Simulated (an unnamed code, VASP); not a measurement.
MgF2: VASP beside the unnamed code

INCAR

```
ALGO = Normal
EDIFF = 1E-6
ENCUT = 840
GGA = PE
GGA_COMPAT = False
ISIF = 2
ISMEAR = 0
LASPH = True
LCHARG = False
LREAL = False
LWAVE = False
NBANDS = 33
NELM = 120
PREC = Accurate
SIGMA = 0.01
```

Contents of KPOINTS:

```
k-points
0
Gamma
  4 4 8
```

File POSCAR:

```
MgF2
1.0
    4.7441138808      0.0000000000      0.0000000000
    0.0000000000      4.7441138808      0.0000000000
    0.0000000000      0.0000000000      3.1236924863
Mg F
2 4
Direct
    0.0000000000      0.0000000000      0.0000000000
    0.5000000000      0.5000000000      0.5000000000
    0.3035644552      0.3035644552      0.0000000000
    0.1964355448      0.8035644552      0.5000000000
    0.6964355448      0.6964355448      0.0000000000
    0.8035644552      0.1964355448      0.5000000000
```

Input for the unnamed code:

```yaml
crystal:
  lattice:
    - [4.7441138808, 0.0, 0.0]
    - [0.0, 4.7441138808, 0.0]
    - [0.0, 0.0, 3.1236924863]
  atoms:
    - { symbol: Mg, position: [0.0, 0.0, 0.0] }
    - { symbol: Mg, position: [0.5, 0.5, 0.5] }
    - { symbol: F, position: [0.3035644552, 0.3035644552, 0.0] }
    - { symbol: F, position: [0.1964355448, 0.8035644552, 0.5] }
    - { symbol: F, position: [0.6964355448, 0.6964355448, 0.0] }
    - { symbol: F, position: [0.8035644552, 0.1964355448, 0.5] }
kpoints:
  mp_grid: { grid: [4, 4, 8] }
hamiltonian:
  xc: pbe
scf:
  occupations: { method: fixed }
  n_extra_bands: 5
output:
  forces: true
  stress: true
  eigenvalues: true
```

Alike in both runs: task single point; functional PBE; k mesh 4 × 4 × 8; no spin polarisation.

|  | VASP | unnamed code |
| --- | --- | --- |
| version | VASP 6.6.1 | unnamed code |
| potentials or method | VASP PAW PBE potentials, release 64 (Mg_sv, F) | plane waves, PAW |
| plane-wave cutoff (eV) | 840 | 420 |
| occupations | gaussian, width 0.01 eV | fixed |
| valence electrons in the cell | 48 | 48 |

```tsv
	VASP	unnamed code	unnamed code less VASP
gap on the k mesh at the Fermi level (eV)	6.62	6.64	+0.016
pressure (GPa)	-2.6	-2.6	+0.03
traceless stress, the component that is largest in VASP (GPa)	-0.20	-0.29	-0.097
rms of the force components (eV/Å)	0.017	0.021	+0.0038
```

Atom by atom the forces differ by 0.004 eV/Å (rms over components).

Time and hardware:

|  | VASP | unnamed code |
| --- | --- | --- |
| wall time | not given | 2.9 s |
| run on | 1 core | 2 threads |
| processor | Intel Xeon Platinum 8488C (Sapphire Rapids) | Arm Neoverse N1 |
| launch command | `mpirun -np 1 vasp_std > vasp.out` | `dft run input.yaml --threads 2 --pin off --max-ram 3686MiB --backend cpu --events-out ev --progress --plain --runs-dir out` |

Each time is that of a single run on a host shared with other jobs, which can slow it. A time includes anything else that the run computed. The unnamed code was a development build.
